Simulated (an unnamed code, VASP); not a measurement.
GaAs in VASP and in the unnamed code

```
Ga As
1.0
     8.02671    0.00000    0.00000
     0.00000    5.67574    0.00000
     0.00000    0.00000   24.80123
Ga As
8 8
Direct
  0.25000 0.50000 0.32256
  0.75000 0.50000 0.32256
  0.50000 0.00000 0.40348
  0.00000 0.00000 0.40348
  0.74908 0.50453 0.48899
  0.25171 0.50561 0.48943
  0.99928 0.94257 0.55010
  0.50117 0.96149 0.55652
  0.50000 0.25000 0.32256
  0.00000 0.25000 0.32256
  0.75000 0.75000 0.40348
  0.25000 0.75000 0.40348
  0.00042 0.25746 0.48475
  0.50027 0.25372 0.48446
  0.24898 0.72799 0.57544
  0.75104 0.72357 0.57518
```

Alike in both runs: task single point; functional PBE; dispersion D3(BJ); k mesh 2 × 3 × 1; occupations gaussian, width 0.05 eV; no spin polarisation.

```csv
,VASP,unnamed code
version,VASP 6.6.1,unnamed code
potentials or method,"VASP PAW PBE potentials, release 64 (Ga_d, As)","scalar-relativistic, plane waves, PAW"
plane-wave cutoff (eV),520,420
valence electrons in the cell,144,224
```

|  | VASP | unnamed code | unnamed code less VASP |
| --- | --- | --- | --- |
| gap on the k mesh at the Fermi level (eV) | 0.65 | 0.66 | +0.004 |
| least direct gap on the mesh (eV) | 0.65 | 0.66 | +0.004 |
| rms of the force components (eV/Å) | 0.443 | 0.444 | +0.0013 |

VASP's potentials hold 144 valence electrons a cell and the unnamed code's 224, so a difference there can come from the potentials and not from the codes.

Time and hardware:

|  | VASP | unnamed code |
| --- | --- | --- |
| wall time | not given | 25 s |
| run on | 1 core | 4 threads |
| processor | Intel Xeon 6975P-C (Granite Rapids) | Arm Neoverse V2 |
| launch command | `mpirun -np 1 vasp_std > vasp.out` | `dft run input.yaml --threads 4 --pin off --max-ram 10240MiB --backend cpu --events-out ev --progress --plain --runs-dir out` |

Each run was timed once on a host shared with other jobs, which can slow it. A time includes anything else that the run computed. The unnamed code was a development build.
